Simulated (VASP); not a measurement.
Input of a VASP 6.6.1 run:

Contents of INCAR:

```
SYSTEM = SnO
PREC = Accurate
ENCUT = 520
EDIFF = 1E-8
ISMEAR = 0
SIGMA = 0.01
LREAL = .FALSE.
LASPH = .TRUE.
NELM = 60
ALGO = Normal
ISIF = 2
LWAVE = .FALSE.
LCHARG = .TRUE.
GGA = PE
NBANDS = 28
IBRION = 8
NSW = 1
LEPSILON = .TRUE.
KPAR = 4
```

Contents of KPOINTS:

```
Automatic mesh
0
G
  10 10 8
  0 0 0
```

Contents of POSCAR:

```
SnO
1.0
    3.8679097682      0.0000000000      0.0000000000
    0.0000000000      3.8679097682      0.0000000000
    0.0000000000      0.0000000000      5.0745566821
Sn O
2 2
Direct
    0.5000000000      0.0000000000      0.2284595391
    0.0000000000      0.5000000000      0.7715404609
    0.0000000000      0.0000000000      0.0000000000
    0.5000000000      0.5000000000      0.0000000000
```

Potentials or basis: VASP PAW PBE potentials, release 64 (Sn_d, O).

Run with:

```bash
$ cat potpaw_PBE.64/Sn_d/POTCAR potpaw_PBE.64/O/POTCAR > POTCAR
$ mpirun -np 4 vasp_std > vasp.out
```

Estimate the electronic dielectric tensor (diagonal).

7.29, 7.29, 6.76.

Predict the Born charges (mean of the diagonal).

Sn +2.94; O -2.94 e.

Estimate the highest phonon frequency at Γ, LO-TO splitting left out.

433 cm⁻¹.

Electronic dielectric tensor:
```
7.29 0.00 0.00
0.00 7.29 0.00
0.00 0.00 6.76
```

Cost: the PBE phonon run behind this took 44 min (wall time) on 4 MPI ranks of virtual AMD Turin. The host was shared, so the time is rough.
